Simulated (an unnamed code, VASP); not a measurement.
SrZn23S24 in VASP and in the unnamed code

```xyz
48
Lattice="7.6240 0.0000 0.0000 -3.8120 6.6026 0.0000 0.0000 0.0000 18.6900" Properties=species:S:1:pos:R:3 pbc="T T T"
Zn    0.0000   -0.0332   -0.1323
Zn   -1.9347    3.3179   -0.1323
Zn    3.8120    0.0000   -0.0496
Zn    1.9347    3.3179   -0.1323
Zn    0.0000   -0.0031    9.3441
Zn   -1.9087    3.3028    9.3441
Zn    3.8120    0.0000    9.5356
Zn    1.9087    3.3028    9.3441
Zn   -1.9170    5.4958    3.0415
Zn    3.8120    2.2135    3.0415
Zn    1.9170    5.4958    3.0415
Zn    1.8803    1.1152   12.4605
Zn    0.0000    4.3721   12.4605
Zn    5.7437    1.1152   12.4605
Zn    3.8120    4.4017   12.4494
Zn    1.9935    1.0499    6.3586
Zn    0.0000    4.5027    6.3586
Zn    5.6305    1.0499    6.3586
Zn    3.8120    4.4017    6.2071
Zn    0.0000    2.2009   15.5712
Zn   -1.8974    5.5071   15.4986
Zn    3.8120    2.1909   15.4986
Zn    1.8974    5.5071   15.4986
Sr    0.0000    2.2009    3.4537
S     0.0000   -0.1665    2.1624
S    -2.0502    3.3845    2.1624
S     3.8120    0.0000    2.2971
S     2.0502    3.3845    2.1624
S     0.0000   -0.0054   11.6751
S    -1.9107    3.3040   11.6751
S     3.8120    0.0000   11.8185
S     1.9107    3.3040   11.6751
S     0.0000    2.2009    6.1550
S    -1.8983    5.5066    5.4120
S     3.8120    2.1919    5.4120
S     1.8983    5.5066    5.4120
S     1.8898    1.1098   14.7727
S     0.0000    4.3830   14.7727
S     5.7342    1.1098   14.7727
S     3.8120    4.4017   14.7646
S     1.9606    1.0689    8.6765
S     0.0000    4.4648    8.6765
S     5.6634    1.0689    8.6765
S     3.8120    4.4017    8.5355
S     0.0000    2.2009   17.8820
S    -1.8863    5.5135   17.8135
S     3.8120    2.1781   17.8135
S     1.8863    5.5135   17.8135
```

Alike in both runs: functional PBE; k mesh 3 × 3 × 1; occupations fermi-dirac, width 0.01 eV; no spin polarisation.

The unnamed code relaxed the structure, and its values are those at the end. VASP's run is a single point on that final structure, the one shown.

```csv
,VASP,unnamed code
version,VASP 6.6.1,unnamed code
potentials or method,"VASP PAW PBE potentials, release 64 (Zn, Sr_sv, S)","plane-wave PAW, scalar-relativistic"
plane-wave cutoff (eV),520,420
valence electrons in the cell,430,430
```

The unnamed code gave:

- gap on the k mesh at the Fermi level (eV): 2.13
- pressure (GPa): 4.0
- rms of the force components (eV/Å): 0.003

Q: Which values does VASP return?

A: gap on the k mesh at the Fermi level (eV): 2.13; pressure (GPa): 4.2; rms of the force components (eV/Å): 0.005.

The functional is the same, so the differences come from potentials, cutoffs and numerics. The unnamed code's warnings: stress scf threshold loose.

How long it took:

|  | VASP | unnamed code |
| --- | --- | --- |
| wall time | not given | 12 min |
| run on | 1 MPI rank | 1 thread |
| processor | Intel Xeon Platinum 8481C (Sapphire Rapids) | Arm Neoverse V2 |
| GPUs | 1 NVIDIA H100 GPU | none |
| launch command | `mpirun -np 1 vasp_std > vasp.out` | `dft run input.yaml --threads 1 --pin off --max-ram 3072MiB --backend cpu --events-out ev --progress --plain --runs-dir out` |

Each time is that of a single run on a host shared with other jobs, which can slow it. The unnamed code's time covers its whole relaxation, of 8 steps. The unnamed code was a development build. These times show the scale of the cost.
